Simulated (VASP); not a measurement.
# Nb (I4/mmm) in VASP: a series of runs, part 2 of 2

VASP 6.6.1.

## Step 4: Single point, r2SCAN (strain +0.000 along x and y, +0.030 along z)

The input, POSCAR:

```
Nb
1.0
    0.0000000000      2.1150000000      2.1784500000
    2.1150000000      0.0000000000      2.1784500000
    2.1150000000      2.1150000000      0.0000000000
Nb
1
Direct
    0.0000000000      0.0000000000      0.0000000000
```

The input, INCAR.step1:

```
PREC = Accurate
ENCUT = 520
ISMEAR = 0
SIGMA = 0.15
LREAL = False
LASPH = True
NELM = 60
NBANDS = 12
GGA = PE
ALGO = Normal
EDIFF = 1E-4
LWAVE = True
LCHARG = False
```

The input, INCAR.step2:

```
PREC = Accurate
ENCUT = 520
EDIFF = 1E-6
ISMEAR = 0
SIGMA = 0.15
LREAL = False
LASPH = True
NELM = 60
ALGO = Normal
ISIF = 2
LWAVE = False
LCHARG = False
METAGGA = R2SCAN
LMIXTAU = True
NBANDS = 12
ISTART = 1
```

The input, KPOINTS:

```
Automatic mesh
0
Gamma
  20 20 20
```

Potentials or basis: VASP PAW PBE potentials, release 64 (Nb_sv).

Command:

```bash
cat potpaw_PBE.64/Nb_sv/POTCAR > POTCAR
cp INCAR.step1 INCAR
mpirun -np 1 vasp_std > vasp.out
cp INCAR.step2 INCAR
mpirun -np 1 vasp_std > vasp.out
```

OUTCAR:

```text
PREC = Accurate
   ENCUT = 520
   EDIFF = 1E-6
   ISMEAR = 0
   LREAL = False
   LASPH = True
   NELM = 60
   ISIF = 2
   METAGGA = R2SCAN
   ISTART = 1

 ion  position               nearest neighbor table
   1  0.000  0.000  0.000-

  LATTYP: Found a body centered tetragonal cell.
 ALAT       =     2.9910616844
 C/A-ratio  =     1.4566399692

  Lattice vectors:

 A1 = (  -2.1150000000,   0.0000000000,   2.1784500000)
 A2 = (   2.1150000000,   0.0000000000,   2.1784500000)
 A3 = (   0.0000000000,   2.1150000000,  -2.1784500000)

Analysis of symmetry for initial positions (statically):
=====================================================================
 Subroutine PRICEL returns:
 Original cell was already a primitive cell.

 Routine SETGRP: Setting up the symmetry group for a
 body centered tetragonal supercell.

 Subroutine GETGRP returns: Found 16 space group operations
 (whereof 16 operations were pure point group operations)
 out of a pool of 16 trial point group operations.

The static configuration has the point symmetry D_4h.

Analysis of symmetry for dynamics (positions and initial velocities):
=====================================================================
 Subroutine PRICEL returns:
 Original cell was already a primitive cell.

 Routine SETGRP: Setting up the symmetry group for a
 body centered tetragonal supercell.

 Subroutine GETGRP returns: Found 16 space group operations
 (whereof 16 operations were pure point group operations)
 out of a pool of 16 trial point group operations.

The dynamic configuration has the point symmetry D_4h.

 Subroutine INISYM returns: Found 16 space group operations
 (whereof 16 operations are pure point group operations),
 and found     1 'primitive' translations

----------------------------------------------------------------------------------------

                                     Primitive cell

  volume of cell :      19.4894

  direct lattice vectors                    reciprocal lattice vectors
     0.000000000  2.115000000  2.178450000    -0.236406619  0.236406619  0.229520990
     2.115000000  0.000000000  2.178450000     0.236406619 -0.236406619  0.229520990
     2.115000000  2.115000000  0.000000000     0.236406619  0.236406619 -0.229520990

  length of vectors
     3.036259113  3.036259113  2.991061684     0.405531829  0.405531829  0.405531829

  position of ions in fractional coordinates (direct lattice)
     0.000000000  0.000000000  0.000000000

  ion indices of the primitive-cell ions
   primitive index   ion index
                 1           1

----------------------------------------------------------------------------------------

 KPOINTS: Automatic mesh

Automatic generation of k-mesh.
 Grid dimensions read from file:
 generate k-points for:   20   20   20

 Generating k-lattice:

  Cartesian coordinates                     Fractional coordinates (reciprocal lattice)
    -0.011820331  0.011820331  0.011476049     0.050000000  0.000000000  0.000000000
     0.011820331 -0.011820331  0.011476049     0.000000000  0.050000000  0.000000000
     0.011820331  0.011820331 -0.011476049     0.000000000  0.000000000  0.050000000

  Length of vectors
     0.020276591  0.020276591  0.020276591

  Shift w.r.t. Gamma in fractional coordinates (k-lattice)
     0.000000000  0.000000000  0.000000000

 Subroutine IBZKPT returns following result:
 ===========================================

 Found    641 irreducible k-points:

 Following reciprocal coordinates:
            Coordinates               Weight
  0.000000  0.000000  0.000000      1.000000
  0.050000  0.000000  0.000000      8.000000
  0.100000  0.000000  0.000000      8.000000
  0.150000  0.000000  0.000000      8.000000
  0.200000  0.000000  0.000000      8.000000
  0.250000  0.000000  0.000000      8.000000
[... 16 lines left out ...]
 -0.400000  0.050000  0.000000      8.000000
 -0.350000  0.050000  0.000000      8.000000
 [... further k-points ...]
   k-points           NKPTS =    641   k-points in BZ     NKDIM =    641   number of bands    NBANDS=     12
   number of dos      NEDOS =    301   number of ions     NIONS =      1
   total plane-waves  NPLWV =  13824
   dimension x,y,z NGX =    24 NGY =   24 NGZ =   24
   dimension x,y,z NGXF=    48 NGYF=   48 NGZF=   48
   ions per type =               1
   NGX,Y,Z   is equivalent  to a cutoff of  13.14, 13.14, 13.34 a.u.
   NGXF,Y,Z  is equivalent  to a cutoff of  26.28, 26.28, 26.68 a.u.
 SYSTEM =  unknown system
   PREC   = accura    normal or accurate (medium, high low for compatibility)
   ISTART =      1    job   : 0-new  1-cont  2-samecut
   ICHARG =      0    charge: 1-file 2-atom 10-const
   ISPIN  =      1    spin polarized calculation?
   LNONCOLLINEAR =      F non collinear calculations
   LSORBIT =      F    spin-orbit coupling
   LASPH  =      T    aspherical Exc in radial PAW
   ENCUT  =  520.0 eV  38.22 Ry    6.18 a.u.   5.65  5.65  5.56*2*pi/ulx,y,z
   NELM   =     60;   NELMIN=  2; NELMDL=  0     # of ELM steps
   EDIFF  = 0.1E-05   stopping-criterion for ELM
   LREAL  =      F    real-space projection
   EDIFFG = 0.1E-04   stopping-criterion for IOM
   NSW    =      0    number of steps for IOM
   IBRION =     -1    ionic relax: 0-MD 1-quasi-New 2-CG
   NFREE  =      0    steps in history (QN), initial steepest desc. (CG)
   ISIF   =      2    stress and relaxation
   ISYM   =      2    0-nonsym 1-usesym 2-fastsym
   POTIM  = 0.5000    time-step for ionic-motion
   TEBEG  =    0.0;   TEEND  =   0.0 temperature during run
   PSTRESS=    0.0 pullay stress
   NELECT =      13.0000    total number of electrons
   NUPDOWN=      -1.0000    fix difference up-down
   EMIN   =  10.00;   EMAX   =-10.00  energy-range for DOS
   EFERMI =   0.00;   METHOD = LEGACY
   ISMEAR =     0;   SIGMA  =   0.15  broadening in eV -4-tet -1-fermi 0-gaus
   EFERMI_NEDOS =   21; number of points for ismear=-14 and -15
   IALGO  =     38    algorithm
   IMIX   =      4    mixing-type and parameters
     AMIX     =   0.40;   BMIX     =  1.00
     AMIX_MAG =   1.60;   BMIX_MAG =  1.00
  volume/ion in A,a.u.               =      19.49       131.52
  Fermi-wavevector in a.u.,A,eV,Ry     =   1.430397  2.703058 27.837993  2.046035
  Thomas-Fermi vector in A             =   2.550246
   LORBIT       =      0    0 simple, 1 ext, 2 COOP (PROOUT), +10 PAW based schemes
   METAGGA = R2SCAN    functional components
   LHFCALC =     F    Hartree Fock is set to
   AEXX    =    0.0000 exact exchange contribution
   IVDW    =     0    specifies the selected vdW correction
   LEPSILON=     F    determine dielectric tensor
   LRPA    =     F    only Hartree local field effects (RPA)
 non-spin polarized calculation
 Gauss-broadening in eV      SIGMA  =   0.15
  energy-cutoff  :      520.00
  volume of cell :       19.49
 maximum number of plane-waves:       544
   NGX = 11   NGY = 11   NGZ = 11

 number of electron      12.9999999 magnetization

 Free energy of the ion-electron system (eV)
  ---------------------------------------------------
  ext. energy  EPLUGINS =         0.00000000
  ---------------------------------------------------
  free energy    TOTEN  =       -24.51007422 eV

  energy without entropy =      -24.49437398  energy(sigma->0) =      -24.50222410

 E-fermi :  10.4387     XC(G=0): -13.1676

 val. band max:       10.4382917332   @ k =   0.5000  -0.0000   0.2500
 cond. band min:      10.4408557303   @ k =   0.4000   0.0000   0.0500
 fundamental gap:      0.0025639970
 Fermi energy:        10.4387489324

 k-point     1 :       0.0000    0.0000    0.0000
  band No.  band energies     occupation
      1     -46.2332      2.00000
      2     -20.9411      2.00000
      3     -20.9313      2.00000
      4     -20.9313      2.00000
      5       3.9316      2.00000
      6      10.3540      1.57552
      7      10.7397      0.00455
      8      10.7397      0.00454
      9      13.0377      0.00000
     10      13.5358      0.00000
     11      22.6598      0.00000
     12      27.1067      0.00000
[... 331 lines left out ...]
 k-point    24 :      -0.3500    0.0500    0.0000
  band No.  band energies     occupation
      1     -46.0790      2.00000
      2     -21.8827      2.00000
      3     -21.1063      2.00000
      4     -21.0268      2.00000
      5       6.5739      2.00000
      6      10.3440      1.62821
      7      10.4420      0.97563
      8      10.9423      0.00000
      9      14.0643      0.00000
     10      14.8120      0.00000
     11      21.7541      0.00000
     12      24.2217      0.00000

 [... further k-points ...]

------------------------ aborting loop because EDIFF is reached ----------------------------------------

  FORCE on cell =-STRESS in cart. coord.  units (eV):
  Direction    XX          YY          ZZ          XY          YZ          ZX
  --------------------------------------------------------------------------------------
  -------------------------------------------------------------------------------------
  Total       -1.1023164     -1.1023164     -0.3061170      0.0000000      0.0000000     -0.0000000
  in kB      -90.6188431    -90.6188431    -25.1651605      0.0000000      0.0000000     -0.0000000
  external PRESSURE =     -68.8009489 kB  Pullay stress =       0.0000000 kB

 VOLUME and BASIS-vectors are now :
 -----------------------------------------------------------------------------
  energy-cutoff  :      520.00
  volume of cell :       19.49
      direct lattice vectors                 reciprocal lattice vectors
     0.000000000  2.115000000  2.178450000    -0.236406619  0.236406619  0.229520990
     2.115000000  0.000000000  2.178450000     0.236406619 -0.236406619  0.229520990
     2.115000000  2.115000000  0.000000000     0.236406619  0.236406619 -0.229520990

 POSITION                                       TOTAL-FORCE (eV/Angst)
 -----------------------------------------------------------------------------------
      0.00000      0.00000      0.00000         0.000000      0.000000      0.000000
 -----------------------------------------------------------------------------------
    total drift:                                0.000000      0.000000     -0.000000

  FREE ENERGIE OF THE ION-ELECTRON SYSTEM (eV)
  ---------------------------------------------------
  free  energy   TOTEN  =       -24.5100742193 eV

  energy  without entropy=      -24.4943739799  energy(sigma->0) =      -24.50222410
```

OSZICAR.step1:

```text
N       E                     dE             d eps       ncg     rms          rms(c)
DAV:   1     0.116119068006E+03    0.11612E+03   -0.72730E+03 15504   0.107E+03
DAV:   2    -0.556744152304E+01   -0.12169E+03   -0.11761E+03 16620   0.384E+02
DAV:   3    -0.100785584526E+02   -0.45111E+01   -0.43167E+01 21932   0.647E+01
DAV:   4    -0.103871163842E+02   -0.30856E+00   -0.30620E+00 22044   0.156E+01
DAV:   5    -0.103980915012E+02   -0.10975E-01   -0.10970E-01 22544   0.247E+00    0.633E+00
DAV:   6    -0.994570501232E+01    0.45239E+00   -0.71357E-01 24492   0.104E+01    0.222E+00
DAV:   7    -0.989144268224E+01    0.54262E-01   -0.20816E-01 25340   0.552E+00    0.101E+00
DAV:   8    -0.989556500100E+01   -0.41223E-02   -0.12644E-02 18460   0.147E+00    0.520E-02
DAV:   9    -0.989559966579E+01   -0.34665E-04   -0.92674E-04 26372   0.341E-01
   1 F= -.98955997E+01 E0= -.98870432E+01  d E =-.171130E-01
```

Run time: 2.1 min. Hardware: 1 thread of Intel Xeon 6975P-C (Granite Rapids), shared host; peak memory 0.26 GiB.

Results:

| Item | Value |
| --- | --- |
| Free energy | -24.5101 eV |
| Pressure | -6.9 GPa |
| Band gap on the k mesh | zero (an odd number of electrons rules out a gap without spin polarisation) |

Stress tensor (GPa, compression positive):
```
-9.06  0.00  0.00
 0.00 -9.06  0.00
 0.00  0.00 -2.52
```

Caveat: the cell differs from its parent crystal (strain +0.000 along x and y, +0.030 along z); the stress differs along the axes, from -9 to -3 GPa; the PAW data sets were made with another functional, which shifts forces and pressure a little.

## Step 5: Single point, r2SCAN (strain +0.015 along x and y, +0.000 along z)

The input, POSCAR:

```
Nb
1.0
    0.0000000000      2.1467250000      2.1150000000
    2.1467250000      0.0000000000      2.1150000000
    2.1467250000      2.1467250000      0.0000000000
Nb
1
Direct
    0.0000000000      0.0000000000      0.0000000000
```

The input, INCAR.step1:

```
  PREC = Accurate
  ENCUT = 520
  ISMEAR = 0
  SIGMA = 0.15
  LREAL = F
  LASPH = T
  NELM = 100
  NBANDS = 12
  GGA = PE
  ALGO = Normal
  EDIFF = 1E-4
  LWAVE = T
  LCHARG = F
```

The input, INCAR.step2:

```
  PREC = Accurate
  ENCUT = 520
  EDIFF = 1E-6
  ISMEAR = 0
  SIGMA = 0.15
  LREAL = F
  LASPH = T
  NELM = 100
  ALGO = Normal
  ISIF = 2
  LWAVE = F
  LCHARG = T
  METAGGA = R2SCAN
  LMIXTAU = T
  LELF = T
  LVHAR = T
  NBANDS = 12
  ISTART = 1
```

KPOINTS is that of step 4.

Command:

```bash
cat potpaw_PBE.64/Nb_sv/POTCAR > POTCAR
cp INCAR.step1 INCAR
mpirun -np 1 vasp_std > vasp.out
cp INCAR.step2 INCAR
mpirun -np 1 vasp_std > vasp.out
```

It took 2.1 min on 1 thread of Intel Xeon 6975P-C (Granite Rapids), shared host; peak memory 0.26 GiB.

The run converged. Its results:

```
Free energy            : -24.5039 eV
Pressure               : -6.8 GPa
Band gap on the k mesh : zero (an odd number of electrons rules out a gap without spin polarisation)
```

Stress tensor (GPa, compression positive):
```
-5.54  0.00  0.00
 0.00 -5.54  0.00
 0.00  0.00 -9.17
```

Levels at points of the mesh, in eV from the Fermi level:
```csv
k point,band 3,band 4,band 5,band 6,band 7,band 8,band 9,band 10
"(0.00, 0.00, 0.00)",-31.39,-31.39,-6.52,0.09,0.09,0.28,2.72,2.96
"(0.50, 0.00, 0.00)",-31.54,-31.52,-3.91,-0.07,0.14,1.11,4.63,4.72
"(0.50, 0.50, 0.00)",-31.80,-31.80,-4.02,-3.35,3.59,4.72,5.17,5.17
"(0.50, 0.00, 0.50)",-31.79,-31.76,-4.03,-3.33,3.31,4.74,5.09,5.24
```

Caveat: the cell differs from its parent crystal (strain +0.015 along x and y, +0.000 along z); the cell stands under tension; the PAW data sets were made with another functional, which shifts forces and pressure a little.

## Step 6: Summary

```csv
cell,gap on the mesh (eV),pressure (GPa)
"a = 3.014, b = 3.014, c = 2.991 Å, angles 60.2, 60.2, 59.5°, 1 atom",none,-4.6
"a = 2.991, b = 2.991, c = 3.036 Å, angles 59.5, 59.5, 61.0°, 1 atom",none,-4.7
"a = 3.036, b = 3.036, c = 2.991 Å, angles 60.5, 60.5, 59.0°, 1 atom",none,-6.9
"a = 3.014, b = 3.014, c = 3.036 Å, angles 59.8, 59.8, 60.5°, 1 atom",none,-6.8
```

Alike in all rows: task single point; level r2SCAN; potentials or basis VASP PAW PBE potentials, release 64 (Nb_sv); no spin polarisation; k mesh 20 × 20 × 20; cutoff (eV) 520; smearing gaussian 0.15 eV.

Caveats: the PAW data sets were made with another functional, which shifts forces and pressure a little; the cell stands under tension (at least some runs); the stress differs along the axes, from -10 to -2 GPa (at least some runs); the stress differs along the axes, from -9 to -3 GPa (at least some runs).

Total energies depend on the potentials used, so only differences within one code and one set of settings carry meaning.
